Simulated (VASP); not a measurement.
Hf8O15 (a cell with a defect) (vacancy hop of O), 23 atoms in the cell. The cell holds a defect, 23 atoms: a = 7.191 Å, b = 7.351 Å, c = 7.329 Å, α = 58.66°, β = 60.82°, γ = 60.51°. 

```yaml
Program: VASP 6.6.1
Task: single point
Functional: PBE
Potentials_or_basis: VASP PAW PBE potentials, release 64 (Hf_pv, O)
Cutoff: 520 eV
k_mesh: 1 × 1 × 1
Occupations: fermi-dirac, width 0.01 eV
Spin: no spin polarisation
Dipole_correction: no
Charge: 2
Further_INCAR_settings: ALGO = Normal; EDIFF = 1e-06; NBANDS = 102; NELECT = 168.0
```

Potentials or basis: VASP PAW PBE potentials, release 64 (Hf_pv, O).

The run is started by

```console
$ cat potpaw_PBE.64/Hf_pv/POTCAR potpaw_PBE.64/O/POTCAR > POTCAR
$ mpirun -np 1 vasp_gam > vasp.out
```

Hardware: 1 thread of AMD EPYC 9R45 96-Core Processor (Zen 5), with other jobs on the host.

Q: Estimate the wall time of this run.

A: Wall time 38 s on 1 thread of AMD EPYC 9R45 96-Core Processor (Zen 5), with other jobs on the host, peak memory 0.35 GiB. Counts: scf iterations 17, k points 1.
